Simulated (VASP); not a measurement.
# Ti (I4/mmm) in VASP: a series of runs

Ti is run at these levels: r2SCAN; tasks: single point.

All numbers are computed with VASP 6.6.1; they aren't measurements. Logs are shortened: lines on timing, memory, paths and dates and some standing lists are left out, and cuts for length are marked.

### 1 The cell of the first run

It takes space group I4/mmm (No. 139, tetragonal). Conventional cell: a = 2.871 Å, b = 2.871 Å, c = 3.451 Å, α = 90.00°, β = 90.00°, γ = 90.00°. Ti (site symmetry 4/mmm) has 14 Ti at 2.66 to 3.45 Å within 3.5 Å.

### 2 Single point, r2SCAN (strain -0.1500 x Voigt [0, 0, 1, 0, 0, 0])

POSCAR reads:

```
Ti
1.0
    0.0000000000      2.0300000000      1.7255000000
    2.0300000000      0.0000000000      1.7255000000
    2.0300000000      2.0300000000      0.0000000000
Ti
1
Direct
    0.0000000000      0.0000000000      0.0000000000
```

INCAR.step1 reads:

```
SYSTEM = Ti
  ALGO = Normal
  EDIFF = 1E-4
  ENCUT = 520
  GGA = PE
  ISMEAR = 0
  LASPH = .True.
  LCHARG = .False.
  LREAL = .False.
  LWAVE = .True.
  NBANDS = 12
  NELM = 100
  PREC = Accurate
  SIGMA = 0.15
```

INCAR.step2 reads:

```
SYSTEM = Ti
  ALGO = Normal
  EDIFF = 1E-7
  ENCUT = 520
  ISIF = 2
  ISMEAR = 0
  ISTART = 1
  LASPH = .True.
  LCHARG = .False.
  LMIXTAU = .True.
  LREAL = .False.
  LWAVE = .False.
  METAGGA = R2SCAN
  NBANDS = 12
  NELM = 100
  PREC = Accurate
  SIGMA = 0.15
```

KPOINTS reads:

```
k-points
0
Gamma
  20 20 20
  0 0 0
```

Potentials or basis: VASP PAW PBE potentials, release 64 (Ti_sv).

The run is started by

```
$ cat potpaw_PBE.64/Ti_sv/POTCAR > POTCAR
$ cp INCAR.step1 INCAR
$ mpirun -np 1 vasp_std > vasp.out
$ cp INCAR.step2 INCAR
$ mpirun -np 1 vasp_std > vasp.out
```

OUTCAR:

```text
SYSTEM = Ti
   EDIFF = 1E-7
   ENCUT = 520
   ISIF = 2
   ISMEAR = 0
   ISTART = 1
   LASPH = .True.
   LREAL = .False.
   METAGGA = R2SCAN
   NELM = 100
   PREC = Accurate

 ion  position               nearest neighbor table
   1  0.000  0.000  0.000-

  LATTYP: Found a body centered tetragonal cell.
 ALAT       =     2.8708535316
 C/A-ratio  =     1.2020815280

  Lattice vectors:

 A1 = (   0.0000000000,  -2.0300000000,  -1.7255000000)
 A2 = (   0.0000000000,   2.0300000000,  -1.7255000000)
 A3 = (   2.0300000000,   0.0000000000,   1.7255000000)

Analysis of symmetry for initial positions (statically):
=====================================================================
 Subroutine PRICEL returns:
 Original cell was already a primitive cell.

 Routine SETGRP: Setting up the symmetry group for a
 body centered tetragonal supercell.

 Subroutine GETGRP returns: Found 16 space group operations
 (whereof 16 operations were pure point group operations)
 out of a pool of 16 trial point group operations.

The static configuration has the point symmetry D_4h.

Analysis of symmetry for dynamics (positions and initial velocities):
=====================================================================
 Subroutine PRICEL returns:
 Original cell was already a primitive cell.

 Routine SETGRP: Setting up the symmetry group for a
 body centered tetragonal supercell.

 Subroutine GETGRP returns: Found 16 space group operations
 (whereof 16 operations were pure point group operations)
 out of a pool of 16 trial point group operations.

The dynamic configuration has the point symmetry D_4h.

 Subroutine INISYM returns: Found 16 space group operations
 (whereof 16 operations are pure point group operations),
 and found     1 'primitive' translations

----------------------------------------------------------------------------------------

                                     Primitive cell

  volume of cell :      14.2212

  direct lattice vectors                    reciprocal lattice vectors
     0.000000000  2.030000000  1.725500000    -0.246305419  0.246305419  0.289771081
     2.030000000  0.000000000  1.725500000     0.246305419 -0.246305419  0.289771081
     2.030000000  2.030000000  0.000000000     0.246305419  0.246305419 -0.289771081

  length of vectors
     2.664254164  2.664254164  2.870853532     0.453100428  0.453100428  0.453100428

  position of ions in fractional coordinates (direct lattice)
     0.000000000  0.000000000  0.000000000

  ion indices of the primitive-cell ions
[... 82 lines left out ...]
   POTIM  = 0.5000    time-step for ionic-motion
   TEBEG  =    0.0;   TEEND  =   0.0 temperature during run
   PSTRESS=    0.0 pullay stress
   NELECT =      12.0000    total number of electrons
   NUPDOWN=      -1.0000    fix difference up-down
   EMIN   =  10.00;   EMAX   =-10.00  energy-range for DOS
   EFERMI =   0.00;   METHOD = LEGACY
   ISMEAR =     0;   SIGMA  =   0.15  broadening in eV -4-tet -1-fermi 0-gaus
   EFERMI_NEDOS =   21; number of points for ismear=-14 and -15
   IALGO  =     38    algorithm
   IMIX   =      4    mixing-type and parameters
     AMIX     =   0.40;   BMIX     =  1.00
     AMIX_MAG =   1.60;   BMIX_MAG =  1.00
  volume/ion in A,a.u.               =      14.22        95.97
  Fermi-wavevector in a.u.,A,eV,Ry     =   1.546997  2.923401 32.561473  2.393201
  Thomas-Fermi vector in A             =   2.652154
   LORBIT       =      0    0 simple, 1 ext, 2 COOP (PROOUT), +10 PAW based schemes
   METAGGA = R2SCAN    functional components
   LHFCALC =     F    Hartree Fock is set to
   AEXX    =    0.0000 exact exchange contribution
   IVDW    =     0    specifies the selected vdW correction
   LEPSILON=     F    determine dielectric tensor
   LRPA    =     F    only Hartree local field effects (RPA)
 non-spin polarized calculation
 Gauss-broadening in eV      SIGMA  =   0.15
  energy-cutoff  :      520.00
  volume of cell :       14.22
 maximum number of plane-waves:       410
   NGX =  9   NGY =  9   NGZ = 11

 number of electron      11.9999997 magnetization

 Free energy of the ion-electron system (eV)
  ---------------------------------------------------
  ext. energy  EPLUGINS =         0.00000000
  ---------------------------------------------------
  free energy    TOTEN  =       -12.59517420 eV

  energy without entropy =      -12.57664129  energy(sigma->0) =      -12.58590774

 E-fermi :  10.5114     XC(G=0): -13.4723

 val. band max:       10.5084077431   @ k =  -0.2000   0.0500   0.2500
 cond. band min:      10.5126017886   @ k =   0.5000   0.2500   0.2000
 fundamental gap:      0.0041940455
 Fermi energy:        10.5113843306

 k-point     1 :       0.0000    0.0000    0.0000
  band No.  band energies     occupation
      1     -48.1602      2.00000
      2     -22.6384      2.00000
      3     -22.6384      2.00000
      4     -22.6339      2.00000
      5       3.7488      2.00000
      6      11.4021      0.00000
      7      11.4021      0.00000
      8      12.7514      0.00000
      9      12.9514      0.00000
     10      14.5025      0.00000
     11      27.9862      0.00000
     12      31.5989      0.00000
[... 331 lines left out ...]
 k-point    24 :      -0.3500    0.0500    0.0000
  band No.  band energies     occupation
      1     -47.9211      2.00000
      2     -23.7104      2.00000
      3     -22.8685      2.00000
      4     -22.7071      2.00000
      5       7.1280      2.00000
      6      10.7682      0.01545
      7      10.9571      0.00003
      8      12.6198      0.00000
      9      14.7745      0.00000
     10      14.8486      0.00000
     11      23.7259      0.00000
     12      27.4341      0.00000

 [... further k-points ...]

------------------------ aborting loop because EDIFF is reached ----------------------------------------

  FORCE on cell =-STRESS in cart. coord.  units (eV):
  Direction    XX          YY          ZZ          XY          YZ          ZX
  --------------------------------------------------------------------------------------
  -------------------------------------------------------------------------------------
  Total        2.6255509      2.6255509      2.9060483      0.0000000      0.0000000      0.0000000
  in kB      295.7971501    295.7971501    327.3982686      0.0000000      0.0000000      0.0000000
  external PRESSURE =     306.3308563 kB  Pullay stress =       0.0000000 kB

 VOLUME and BASIS-vectors are now :
 -----------------------------------------------------------------------------
  energy-cutoff  :      520.00
  volume of cell :       14.22
      direct lattice vectors                 reciprocal lattice vectors
     0.000000000  2.030000000  1.725500000    -0.246305419  0.246305419  0.289771081
     2.030000000  0.000000000  1.725500000     0.246305419 -0.246305419  0.289771081
     2.030000000  2.030000000  0.000000000     0.246305419  0.246305419 -0.289771081

 POSITION                                       TOTAL-FORCE (eV/Angst)
 -----------------------------------------------------------------------------------
      0.00000      0.00000      0.00000         0.000000      0.000000      0.000000
 -----------------------------------------------------------------------------------
    total drift:                                0.000000      0.000000      0.000000

  FREE ENERGIE OF THE ION-ELECTRON SYSTEM (eV)
  ---------------------------------------------------
  free  energy   TOTEN  =       -12.5951741998 eV

  energy  without entropy=      -12.5766412878  energy(sigma->0) =      -12.58590774
```

It took 5.1 min on 1 thread of Intel Xeon Platinum 8488C (Sapphire Rapids), shared host; peak memory 0.22 GiB.

What came out:

```
Free energy            : -12.5952 eV
Pressure               : 30.6 GPa
Band gap on the k mesh : zero (bands 6 and 7 overlap by 1.74 eV)
```

Caveat: the cell differs from its parent crystal (strain -0.1500 x Voigt [0, 0, 1, 0, 0, 0]); the cell stands under pressure; the PAW data sets were made with another functional, which shifts forces and pressure a little.

### 3 Single point, r2SCAN (strain -0.1125 x Voigt [0, 0, 1, 0, 0, 0])

POSCAR reads:

```
Ti
1.0
    0.0000000000      2.0300000000      1.8016250000
    2.0300000000      0.0000000000      1.8016250000
    2.0300000000      2.0300000000      0.0000000000
Ti
1
Direct
    0.0000000000      0.0000000000      0.0000000000
```

INCAR.step1 reads:

```
ALGO = Normal
EDIFF = 1E-4
ENCUT = 520
GGA = PE
ISMEAR = 0
LASPH = True
LCHARG = False
LREAL = False
LWAVE = True
NBANDS = 12
NELM = 80
PREC = Accurate
SIGMA = 0.15
```

INCAR.step2 reads:

```
ALGO = Normal
EDIFF = 1E-7
ENCUT = 520
ISIF = 2
ISMEAR = 0
ISTART = 1
LASPH = True
LCHARG = False
LMIXTAU = True
LREAL = False
LWAVE = False
METAGGA = R2SCAN
NBANDS = 12
NELM = 80
PREC = Accurate
SIGMA = 0.15
```

KPOINTS reads:

```
k-points
0
Gamma
  20 20 20
```

Potentials or basis: VASP PAW PBE potentials, release 64 (Ti_sv).

The run is started by

```
$ cat potpaw_PBE.64/Ti_sv/POTCAR > POTCAR
$ cp INCAR.step1 INCAR
$ mpirun -np 1 vasp_std > vasp.out
$ cp INCAR.step2 INCAR
$ mpirun -np 1 vasp_std > vasp.out
```

Run time: 5.1 min. Hardware: 1 thread of Intel Xeon Platinum 8488C (Sapphire Rapids), shared host; peak memory 0.23 GiB.

It converged, with:

| Quantity | Value |
| --- | --- |
| Free energy | -12.7084 eV |
| Pressure | 22.7 GPa |
| Band gap on the k mesh | zero (bands 6 and 7 overlap by 1.75 eV) |

Stress tensor (GPa, compression positive):
```
21.69  0.00  0.00
 0.00 21.69  0.00
 0.00  0.00 24.83
```

Levels at points of the mesh, in eV from the Fermi level:
| k point | band 2 | band 3 | band 4 | band 5 | band 6 | band 7 | band 8 | band 9 | band 10 | band 11 |
| --- | --- | --- | --- | --- | --- | --- | --- | --- | --- | --- |
| (0.00, 0.00, 0.00) | -33.33 | -33.33 | -33.32 | -6.74 | 0.88 | 0.88 | 1.86 | 2.60 | 3.75 | 16.94 |
| (0.50, 0.00, 0.00) | -34.48 | -33.55 | -33.38 | -3.08 | 0.36 | 1.03 | 1.73 | 4.28 | 4.90 | 10.52 |
| (0.50, 0.50, 0.00) | -34.34 | -33.85 | -33.85 | -3.29 | -2.57 | 4.65 | 4.93 | 4.93 | 5.67 | 12.63 |
| (0.50, 0.00, 0.50) | -34.41 | -33.74 | -33.55 | -3.24 | -1.96 | 2.86 | 4.49 | 4.51 | 5.23 | 12.31 |

Caveat: the cell differs from its parent crystal (strain -0.1125 x Voigt [0, 0, 1, 0, 0, 0]); the cell stands under pressure; the PAW data sets were made with another functional, which shifts forces and pressure a little.

### 4 Single point, r2SCAN (strain -0.0750 x Voigt [0, 0, 1, 0, 0, 0])

POSCAR reads:

```
Ti
1.0
    0.0000000000      2.0300000000      1.8777500000
    2.0300000000      0.0000000000      1.8777500000
    2.0300000000      2.0300000000      0.0000000000
Ti
1
Direct
    0.0000000000      0.0000000000      0.0000000000
```

INCAR.step1 reads:

```
SYSTEM = Ti
  PREC = Accurate
  ENCUT = 520
  ISMEAR = 0
  SIGMA = 0.15
  LREAL = .FALSE.
  LASPH = .TRUE.
  NELM = 60
  NBANDS = 12
  GGA = PE
  ALGO = Normal
  EDIFF = 1E-4
  LWAVE = .TRUE.
  LCHARG = .FALSE.
```

INCAR.step2 reads:

```
SYSTEM = Ti
  PREC = Accurate
  ENCUT = 520
  EDIFF = 1E-7
  ISMEAR = 0
  SIGMA = 0.15
  LREAL = .FALSE.
  LASPH = .TRUE.
  NELM = 60
  ALGO = Normal
  ISIF = 2
  LWAVE = .FALSE.
  LCHARG = .FALSE.
  METAGGA = R2SCAN
  LMIXTAU = .TRUE.
  NBANDS = 12
  ISTART = 1
```

KPOINTS reads:

```
Automatic mesh
0
G
  20 20 20
  0 0 0
```

Potentials or basis: VASP PAW PBE potentials, release 64 (Ti_sv).

The run is started by

```
$ cat potpaw_PBE.64/Ti_sv/POTCAR > POTCAR
$ cp INCAR.step1 INCAR
$ mpirun -np 1 vasp_std > vasp.out
$ cp INCAR.step2 INCAR
$ mpirun -np 1 vasp_std > vasp.out
```

OUTCAR:

```text
SYSTEM = Ti
   PREC = Accurate
   ENCUT = 520
   EDIFF = 1E-7
   ISMEAR = 0
   LREAL = .FALSE.
   LASPH = .TRUE.
   NELM = 60
   ISIF = 2
   METAGGA = R2SCAN
   ISTART = 1

 ion  position               nearest neighbor table
   1  0.000  0.000  0.000-

  LATTYP: Found a body centered tetragonal cell.
 ALAT       =     2.8708535316
 C/A-ratio  =     1.3081475452

  Lattice vectors:

 A1 = (   0.0000000000,  -2.0300000000,  -1.8777500000)
 A2 = (   0.0000000000,   2.0300000000,  -1.8777500000)
[... 541 lines left out ...]

 [... further k-points ...]

------------------------ aborting loop because EDIFF is reached ----------------------------------------

  FORCE on cell =-STRESS in cart. coord.  units (eV):
  Direction    XX          YY          ZZ          XY          YZ          ZX
  --------------------------------------------------------------------------------------
  -------------------------------------------------------------------------------------
  Total        1.4554513      1.4554513      1.6881275      0.0000000     -0.0000000      0.0000000
  in kB      150.6775058    150.6775058    174.7656114      0.0000000     -0.0000000      0.0000000
  external PRESSURE =     158.7068743 kB  Pullay stress =       0.0000000 kB

 VOLUME and BASIS-vectors are now :
 -----------------------------------------------------------------------------
  energy-cutoff  :      520.00
  volume of cell :       15.48
      direct lattice vectors                 reciprocal lattice vectors
     0.000000000  2.030000000  1.877750000    -0.246305419  0.246305419  0.266276128
     2.030000000  0.000000000  1.877750000     0.246305419 -0.246305419  0.266276128
     2.030000000  2.030000000  0.000000000     0.246305419  0.246305419 -0.266276128

 POSITION                                       TOTAL-FORCE (eV/Angst)
 -----------------------------------------------------------------------------------
      0.00000      0.00000      0.00000         0.000000      0.000000      0.000000
 -----------------------------------------------------------------------------------
    total drift:                               -0.000000      0.000000     -0.000000

  FREE ENERGIE OF THE ION-ELECTRON SYSTEM (eV)
  ---------------------------------------------------
  free  energy   TOTEN  =       -12.7915199613 eV

  energy  without entropy=      -12.7748534554  energy(sigma->0) =      -12.78318671
```

OSZICAR.step1:

```text
N       E                     dE             d eps       ncg     rms          rms(c)
DAV:   1     0.866487241154E+02    0.86649E+02   -0.65579E+03 15428   0.124E+03
DAV:   2    -0.432148934679E+01   -0.90970E+02   -0.88347E+02 15608   0.298E+02
DAV:   3    -0.842678850154E+01   -0.41053E+01   -0.40614E+01 20756   0.648E+01
DAV:   4    -0.852120161589E+01   -0.94413E-01   -0.94297E-01 17448   0.864E+00
DAV:   5    -0.852348199955E+01   -0.22804E-02   -0.22803E-02 18296   0.119E+00    0.938E+00
DAV:   6    -0.769128397630E+01    0.83220E+00   -0.17148E+00 16732   0.200E+01    0.270E+00
DAV:   7    -0.768521227860E+01    0.60717E-02   -0.10162E-01 18876   0.396E+00    0.141E+00
DAV:   8    -0.770033551853E+01   -0.15123E-01   -0.45319E-02 15820   0.246E+00    0.132E-01
DAV:   9    -0.770063987282E+01   -0.30435E-03   -0.43234E-03 18976   0.666E-01    0.103E-01
DAV:  10    -0.770074625663E+01   -0.10638E-03   -0.31424E-04 16256   0.192E-01    0.258E-02
DAV:  11    -0.770071740106E+01    0.28856E-04   -0.27014E-05  9220   0.678E-02
   1 F= -.77007174E+01 E0= -.76915693E+01  d E =-.182962E-01
```

Wall time 5 min (1 thread of Intel Xeon Platinum 8488C (Sapphire Rapids), shared host); peak memory 0.24 GiB.

What came out:

* Free energy: -12.7915 eV
* Pressure: 15.9 GPa
* Band gap on the k mesh: zero (bands 6 and 7 overlap by 1.67 eV)

Caveat: the cell differs from its parent crystal (strain -0.0750 x Voigt [0, 0, 1, 0, 0, 0]); the cell stands under pressure; the PAW data sets were made with another functional, which shifts forces and pressure a little.

### 5 The runs side by side

```csv
cell,gap on the mesh (eV),pressure (GPa)
"a = 2.664, b = 2.664, c = 2.871 Å, angles 57.4, 57.4, 65.2°, 1 atom",none,30.6
"a = 2.714, b = 2.714, c = 2.871 Å, angles 58.1, 58.1, 63.9°, 1 atom",none,22.7
"a = 2.765, b = 2.765, c = 2.871 Å, angles 58.7, 58.7, 62.5°, 1 atom",none,15.9
```

Alike in all rows: task single point; level r2SCAN; potentials or basis VASP PAW PBE potentials, release 64 (Ti_sv); no spin polarisation; k mesh 20 × 20 × 20; cutoff (eV) 520; smearing gaussian 0.15 eV.

Caveats: the cell stands under pressure; the PAW data sets were made with another functional, which shifts forces and pressure a little.

Absolute energies hang on the potentials; compare differences alone.
